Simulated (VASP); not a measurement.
# CoSi (P2_13) in VASP: a series of runs

The runs below take CoSi through single point, with PBE.

Program: VASP 6.6.1. These are calculated values, not measurements. Logs are shortened: lines on timing, memory, paths and dates and some standing lists are left out, and cuts for length are marked.

**1. The cell of the first run**

Symmetry: P2_13, No. 198, cubic system. Conventional cell: a = 4.431 Å, b = 4.431 Å, c = 4.431 Å, α = 90.00°, β = 90.00°, γ = 90.00°. Co (site symmetry 3) has 7 Si at 2.26 to 2.48 Å and 6 Co at 2.72 Å within 3.0 Å. Within 3.0 Å of Si (site symmetry 3) lie 7 Co at 2.26 to 2.48 Å and 6 Si at 2.74 Å.

**2. Single point, PBE (atoms displaced along a vibrational mode)**

Input file INCAR:

```
SYSTEM = CoSi
PREC     = Accurate       ! precision mode
ENCUT    = 520            ! plane-wave cutoff, eV
EDIFF    = 1E-6           ! SCF threshold, eV
ISMEAR   = 0              ! smearing method
SIGMA    = 0.15           ! smearing width, eV
LREAL    = .False.        ! projectors in reciprocal space
LASPH    = .True.         ! aspherical terms in the spheres
NELM     = 60             ! most SCF steps
ALGO     = Normal         ! electronic algorithm
ISIF     = 2              ! what is computed and relaxed
LWAVE    = .False.        ! write WAVECAR
LCHARG   = .False.        ! write CHGCAR
GGA      = PE             ! functional
NBANDS   = 36             ! bands
```

Input file KPOINTS:

```
Automatic mesh
0
Gamma
  10 10 10
  0 0 0
```

Input file POSCAR:

```
CoSi
1.0
    4.4308490675      0.0000000000      0.0000000000
    0.0000000000      4.4308490675      0.0000000000
    0.0000000000      0.0000000000      4.4308490675
Co Si
4 4
Direct
    0.1372007682      0.1372007682      0.1372007682
    0.3627992318      0.8627992318      0.6372007682
    0.6372007682      0.3627992318      0.8627992318
    0.8627992318      0.6372007682      0.3627992318
    0.8424988699      0.8424988699      0.8424988699
    0.6575011301      0.1575011301      0.3424988699
    0.3424988699      0.6575011301      0.1575011301
    0.1575011301      0.3424988699      0.6575011301
```

Potentials or basis: VASP PAW PBE potentials, release 64 (Co, Si).

Started as:

```console
cat potpaw_PBE.64/Co/POTCAR potpaw_PBE.64/Si/POTCAR > POTCAR
mpirun -np 1 vasp_std > vasp.out
```

OUTCAR:

```text
SYSTEM = CoSi
   PREC = Accurate
   ENCUT = 520
   EDIFF = 1E-6
   ISMEAR = 0
   LREAL = .False.
   LASPH = .True.
   NELM = 60
   ISIF = 2
   GGA = PE

 ion  position               nearest neighbor table
   1  0.137  0.137  0.137-   5 2.26   6 2.31   7 2.31   8 2.31   7 2.48   8 2.48   6 2.48   3 2.72
                             4 2.72   2 2.72   2 2.72   4 2.72   3 2.72
   2  0.363  0.863  0.637-   6 2.26   5 2.31   7 2.31   8 2.31   7 2.48   8 2.48   5 2.48   1 2.72
                             1 2.72   3 2.72   3 2.72   4 2.72   4 2.72
   3  0.637  0.363  0.863-   7 2.26   6 2.31   5 2.31   8 2.31   8 2.48   6 2.48   5 2.48   1 2.72
                             4 2.72   2 2.72   2 2.72   4 2.72   1 2.72
   4  0.863  0.637  0.363-   8 2.26   6 2.31   7 2.31   5 2.31   6 2.48   5 2.48   7 2.48   1 2.72
                             3 2.72   2 2.72   1 2.72   2 2.72   3 2.72
   5  0.842  0.842  0.842-   1 2.26   2 2.31   3 2.31   4 2.31   3 2.48   4 2.48   2 2.48   6 2.74
                             7 2.74   8 2.74   6 2.74   8 2.74   7 2.74
   6  0.658  0.158  0.342-   2 2.26   1 2.31   3 2.31   4 2.31   3 2.48   4 2.48   1 2.48   8 2.74
                             5 2.74   5 2.74   7 2.74   7 2.74   8 2.74
   7  0.342  0.658  0.158-   3 2.26   2 2.31   1 2.31   4 2.31   4 2.48   2 2.48   1 2.48   8 2.74
                             5 2.74   8 2.74   6 2.74   6 2.74   5 2.74
   8  0.158  0.342  0.658-   4 2.26   2 2.31   3 2.31   1 2.31   2 2.48   1 2.48   3 2.48   7 2.74
                             5 2.74   7 2.74   5 2.74   6 2.74   6 2.74

  LATTYP: Found a simple cubic cell.
 ALAT       =     4.4308490675

  Lattice vectors:

 A1 = (   4.4308490675,   0.0000000000,   0.0000000000)
 A2 = (   0.0000000000,   4.4308490675,   0.0000000000)
 A3 = (   0.0000000000,   0.0000000000,   4.4308490675)

Analysis of symmetry for initial positions (statically):
=====================================================================
 Subroutine PRICEL returns:
 Original cell was already a primitive cell.

 Routine SETGRP: Setting up the symmetry group for a
 simple cubic supercell.

 Subroutine GETGRP returns: Found 12 space group operations
 (whereof  3 operations were pure point group operations)
 out of a pool of 48 trial point group operations.

The static configuration has the point symmetry C_3 .
 The point group associated with its full space group is T   .

Analysis of symmetry for dynamics (positions and initial velocities):
=====================================================================
 Subroutine PRICEL returns:
 Original cell was already a primitive cell.

 Routine SETGRP: Setting up the symmetry group for a
 simple cubic supercell.

 Subroutine GETGRP returns: Found 12 space group operations
 (whereof  3 operations were pure point group operations)
 out of a pool of 48 trial point group operations.

The dynamic configuration has the point symmetry C_3 .
 The point group associated with its full space group is T   .

 Subroutine INISYM returns: Found 12 space group operations
 (whereof  3 operations are pure point group operations),
 and found     1 'primitive' translations

----------------------------------------------------------------------------------------

                                     Primitive cell

  volume of cell :      86.9883

  direct lattice vectors                    reciprocal lattice vectors
     4.430849067  0.000000000  0.000000000     0.225690378  0.000000000  0.000000000
     0.000000000  4.430849067  0.000000000     0.000000000  0.225690378  0.000000000
     0.000000000  0.000000000  4.430849067     0.000000000  0.000000000  0.225690378

  length of vectors
     4.430849067  4.430849067  4.430849067     0.225690378  0.225690378  0.225690378

  position of ions in fractional coordinates (direct lattice)
     0.137200768  0.137200768  0.137200768
     0.362799232  0.862799232  0.637200768
     0.637200768  0.362799232  0.862799232
     0.862799232  0.637200768  0.362799232
     0.842498870  0.842498870  0.842498870
     0.657501130  0.157501130  0.342498870
     0.342498870  0.657501130  0.157501130
     0.157501130  0.342498870  0.657501130

  ion indices of the primitive-cell ions
   primitive index   ion index
                 1           1
                 2           2
                 3           3
                 4           4
                 5           5
                 6           6
                 7           7
                 8           8

----------------------------------------------------------------------------------------

 KPOINTS: Automatic mesh

Automatic generation of k-mesh.
 Grid dimensions read from file:
 generate k-points for:   10   10   10

 Generating k-lattice:

  Cartesian coordinates                     Fractional coordinates (reciprocal lattice)
     0.022569038  0.000000000  0.000000000     0.100000000  0.000000000  0.000000000
     0.000000000  0.022569038  0.000000000     0.000000000  0.100000000  0.000000000
     0.000000000  0.000000000  0.022569038     0.000000000  0.000000000  0.100000000

  Length of vectors
     0.022569038  0.022569038  0.022569038

  Shift w.r.t. Gamma in fractional coordinates (k-lattice)
     0.000000000  0.000000000  0.000000000

 Subroutine IBZKPT returns following result:
 ===========================================

 Found     76 irreducible k-points:

 Following reciprocal coordinates:
            Coordinates               Weight
  0.000000  0.000000  0.000000      1.000000
  0.100000  0.000000  0.000000      6.000000
  0.200000  0.000000  0.000000      6.000000
  0.300000  0.000000  0.000000      6.000000
  0.400000  0.000000  0.000000      6.000000
  0.500000  0.000000  0.000000      3.000000
[... 16 lines left out ...]
  0.300000  0.300000  0.000000     12.000000
  0.400000  0.300000  0.000000     12.000000
 [... further k-points ...]
   k-points           NKPTS =     76   k-points in BZ     NKDIM =     76   number of bands    NBANDS=     36
   number of dos      NEDOS =    301   number of ions     NIONS =      8
   total plane-waves  NPLWV =  46656
   dimension x,y,z NGX =    36 NGY =   36 NGZ =   36
   dimension x,y,z NGXF=    72 NGYF=   72 NGZF=   72
   ions per type =               4   4
   NGX,Y,Z   is equivalent  to a cutoff of  13.51, 13.51, 13.51 a.u.
   NGXF,Y,Z  is equivalent  to a cutoff of  27.01, 27.01, 27.01 a.u.
 SYSTEM =  CoSi
   PREC   = accura    normal or accurate (medium, high low for compatibility)
   ISTART =      0    job   : 0-new  1-cont  2-samecut
   ICHARG =      2    charge: 1-file 2-atom 10-const
   ISPIN  =      1    spin polarized calculation?
   LNONCOLLINEAR =      F non collinear calculations
   LSORBIT =      F    spin-orbit coupling
   LASPH  =      T    aspherical Exc in radial PAW
   ENCUT  =  520.0 eV  38.22 Ry    6.18 a.u.   8.24  8.24  8.24*2*pi/ulx,y,z
   NELM   =     60;   NELMIN=  2; NELMDL= -5     # of ELM steps
   EDIFF  = 0.1E-05   stopping-criterion for ELM
   LREAL  =      F    real-space projection
   EDIFFG = 0.1E-04   stopping-criterion for IOM
   NSW    =      0    number of steps for IOM
   IBRION =     -1    ionic relax: 0-MD 1-quasi-New 2-CG
   NFREE  =      0    steps in history (QN), initial steepest desc. (CG)
   ISIF   =      2    stress and relaxation
   ISYM   =      2    0-nonsym 1-usesym 2-fastsym
   POTIM  = 0.5000    time-step for ionic-motion
   TEBEG  =    0.0;   TEEND  =   0.0 temperature during run
   PSTRESS=    0.0 pullay stress
   NELECT =      52.0000    total number of electrons
   NUPDOWN=      -1.0000    fix difference up-down
   EMIN   =  10.00;   EMAX   =-10.00  energy-range for DOS
   EFERMI =   0.00;   METHOD = LEGACY
   ISMEAR =     0;   SIGMA  =   0.15  broadening in eV -4-tet -1-fermi 0-gaus
   EFERMI_NEDOS =   21; number of points for ismear=-14 and -15
   IALGO  =     38    algorithm
   IMIX   =      4    mixing-type and parameters
     AMIX     =   0.40;   BMIX     =  1.00
     AMIX_MAG =   1.60;   BMIX_MAG =  1.00
  volume/ion in A,a.u.               =      10.87        73.38
  Fermi-wavevector in a.u.,A,eV,Ry     =   1.379079  2.606080 25.876342  1.901858
  Thomas-Fermi vector in A             =   2.504081
   LORBIT       =      0    0 simple, 1 ext, 2 COOP (PROOUT), +10 PAW based schemes
   GGA     = PE    functional components
   LHFCALC =     F    Hartree Fock is set to
   AEXX    =    0.0000 exact exchange contribution
   IVDW    =     0    specifies the selected vdW correction
   LEPSILON=     F    determine dielectric tensor
   LRPA    =     F    only Hartree local field effects (RPA)
 non-spin polarized calculation
 Gauss-broadening in eV      SIGMA  =   0.15
  energy-cutoff  :      520.00
  volume of cell :       86.99
 maximum number of plane-waves:      2367
 NGX is ok and might be reduce to    36

 number of electron      52.0000000 magnetization

 Free energy of the ion-electron system (eV)
  ---------------------------------------------------
  ext. energy  EPLUGINS =         0.00000000
  ---------------------------------------------------
  free energy    TOTEN  =       -54.70303161 eV

  energy without entropy =      -54.68406062  energy(sigma->0) =      -54.69354612

 E-fermi :  12.1816     XC(G=0): -12.8619

 val. band max:       12.1288309535   @ k =   0.1000   0.1000   0.1000
 cond. band min:      12.1841358695   @ k =   0.5000   0.4000   0.4000
 fundamental gap:      0.0553049160
 Fermi energy:        12.1815778137

 k-point     1 :       0.0000    0.0000    0.0000
  band No.  band energies     occupation
      1      -1.5581      2.00000
      2       3.9431      2.00000
      3       3.9431      2.00000
      4       3.9431      2.00000
      5       6.6552      2.00000
      6       6.6552      2.00000
[... 28 lines left out ...]
     35      15.6877      0.00000
     36      17.1513      0.00000
[... 866 lines left out ...]
      6       6.6745      2.00000
[... 28 lines left out ...]
     35      16.5774      0.00000
     36      17.9094      0.00000

 [... further k-points ...]

------------------------ aborting loop because EDIFF is reached ----------------------------------------

  FORCE on cell =-STRESS in cart. coord.  units (eV):
  Direction    XX          YY          ZZ          XY          YZ          ZX
  --------------------------------------------------------------------------------------
  -------------------------------------------------------------------------------------
  Total        0.7744222      0.7744222      0.7744222     -0.0000000      0.0000000      0.0000000
  in kB       14.2635460     14.2635460     14.2635460     -0.0000000      0.0000000      0.0000000
  external PRESSURE =      14.2635460 kB  Pullay stress =       0.0000000 kB

 VOLUME and BASIS-vectors are now :
 -----------------------------------------------------------------------------
  energy-cutoff  :      520.00
  volume of cell :       86.99
      direct lattice vectors                 reciprocal lattice vectors
     4.430849067  0.000000000  0.000000000     0.225690378  0.000000000  0.000000000
     0.000000000  4.430849067  0.000000000     0.000000000  0.225690378  0.000000000
     0.000000000  0.000000000  4.430849067     0.000000000  0.000000000  0.225690378

 POSITION                                       TOTAL-FORCE (eV/Angst)
 -----------------------------------------------------------------------------------
      0.60792      0.60792      0.60792         0.254109      0.254109      0.254109
      1.60751      3.82293      2.82334        -0.254109     -0.254109      0.254109
      2.82334      1.60751      3.82293         0.254109     -0.254109     -0.254109
      3.82293      2.82334      1.60751        -0.254109      0.254109     -0.254109
      3.73299      3.73299      3.73299        -0.010486     -0.010486     -0.010486
      2.91329      0.69786      1.51756         0.010486      0.010486     -0.010486
      1.51756      2.91329      0.69786        -0.010486      0.010486      0.010486
      0.69786      1.51756      2.91329         0.010486     -0.010486      0.010486
 -----------------------------------------------------------------------------------
    total drift:                               -0.000000      0.000000      0.000000

  FREE ENERGIE OF THE ION-ELECTRON SYSTEM (eV)
  ---------------------------------------------------
  free  energy   TOTEN  =       -54.7030316134 eV

  energy  without entropy=      -54.6840606239  energy(sigma->0) =      -54.69354612
```

Wall time 1.7 min (1 thread of Intel Xeon 6975P-C (Granite Rapids), shared host); peak memory 0.32 GiB.

What came out:

| Item | Value |
| --- | --- |
| Free energy | -54.7030 eV |
| Pressure | 1.4 GPa |
| Largest force | 0.440 eV/Å |
| Band gap on the k mesh | zero (bands 26 and 27 overlap by 0.20 eV) |

Forces in eV/Å, atoms in the order of the input:
```
Co   0.254  0.254  0.254
Co  -0.254 -0.254  0.254
Co   0.254 -0.254 -0.254
Co  -0.254  0.254 -0.254
Si  -0.010 -0.010 -0.010
Si   0.010  0.010 -0.010
Si  -0.010  0.010  0.010
Si   0.010 -0.010  0.010
```

Levels at points of the mesh, in eV from the Fermi level:
```csv
k point,band 23,band 24,band 25,band 26,band 27,band 28,band 29,band 30
"(0.00, 0.00, 0.00)",-0.83,-0.83,-0.06,-0.06,-0.06,2.43,2.43,2.43
"(0.50, 0.00, 0.00)",-0.74,-0.74,-0.51,-0.51,0.95,0.95,1.41,1.41
"(0.50, 0.50, 0.00)",-1.07,-1.07,-0.07,-0.07,0.51,0.51,1.96,1.96
"(0.50, 0.50, 0.50)",-1.28,-1.28,-0.25,-0.25,-0.25,-0.25,5.30,5.30
```

Caveat: the cell differs from its parent crystal (atoms displaced along a vibrational mode).

**3. Single point, PBE (atoms displaced along a vibrational mode)**

Input file INCAR:

```
SYSTEM = CoSi
  PREC = Accurate
  ENCUT = 520
  EDIFF = 1E-6
  ISMEAR = 0
  SIGMA = 0.15
  LREAL = .False.
  LASPH = .True.
  NELM = 100
  ALGO = Normal
  ISIF = 2
  LWAVE = .False.
  LCHARG = .True.
  GGA = PE
  LELF = .True.
  LVHAR = .True.
  NBANDS = 36
```

Input file KPOINTS:

```
regular mesh
0
Gamma
  10 10 10
  0 0 0
```

Input file POSCAR:

```
CoSi
1.0
    4.4308490675      0.0000000000      0.0000000000
    0.0000000000      4.4308490675      0.0000000000
    0.0000000000      0.0000000000      4.4308490675
Co Si
4 4
Direct
    0.1489279842      0.1489279842      0.1489279842
    0.3510720158      0.8510720158      0.6489279842
    0.6489279842      0.3510720158      0.8510720158
    0.8510720158      0.6489279842      0.3510720158
    0.8434901306      0.8434901306      0.8434901306
    0.6565098694      0.1565098694      0.3434901306
    0.3434901306      0.6565098694      0.1565098694
    0.1565098694      0.3434901306      0.6565098694
```

Potentials or basis: VASP PAW PBE potentials, release 64 (Co, Si).

Started as:

```console
cat potpaw_PBE.64/Co/POTCAR potpaw_PBE.64/Si/POTCAR > POTCAR
mpirun -np 1 vasp_std > vasp.out
```

Wall time 2 min (1 thread of Intel Xeon 6975P-C (Granite Rapids), shared host); peak memory 0.33 GiB.

Results (log left out):

```yaml
Free_energy: -54.7424 eV
Pressure: -0.5 GPa
Largest_force: 0.233 eV/Å
Band_gap_on_the_k_mesh: zero (bands 26 and 27 overlap by 0.22 eV)
```

Forces in eV/Å, atoms in the order of the input:
```
Co  -0.135 -0.135 -0.135
Co   0.135  0.135 -0.135
Co  -0.135  0.135  0.135
Co   0.135 -0.135  0.135
Si  -0.009 -0.009 -0.009
Si   0.009  0.009 -0.009
Si  -0.009  0.009  0.009
Si   0.009 -0.009  0.009
```

Levels at points of the mesh, in eV from the Fermi level:
| k point | band 22 | band 23 | band 24 | band 25 | band 26 | band 27 | band 28 | band 29 | band 30 | band 31 |
| --- | --- | --- | --- | --- | --- | --- | --- | --- | --- | --- |
| (0.00, 0.00, 0.00) | -0.94 | -0.81 | -0.81 | -0.04 | -0.04 | -0.04 | 2.47 | 2.47 | 2.47 | 2.85 |
| (0.50, 0.00, 0.00) | -1.06 | -0.66 | -0.66 | -0.52 | -0.52 | 0.98 | 0.98 | 1.47 | 1.47 | 4.18 |
| (0.50, 0.50, 0.00) | -1.48 | -1.01 | -1.01 | -0.07 | -0.07 | 0.57 | 0.57 | 1.97 | 1.97 | 2.49 |
| (0.50, 0.50, 0.50) | -1.25 | -1.25 | -1.25 | -0.26 | -0.26 | -0.26 | -0.26 | 5.41 | 5.41 | 5.41 |

Caveat: the cell differs from its parent crystal (atoms displaced along a vibrational mode).

The gap in the log of VASP goes by the Fermi energy; the results here count the filled bands.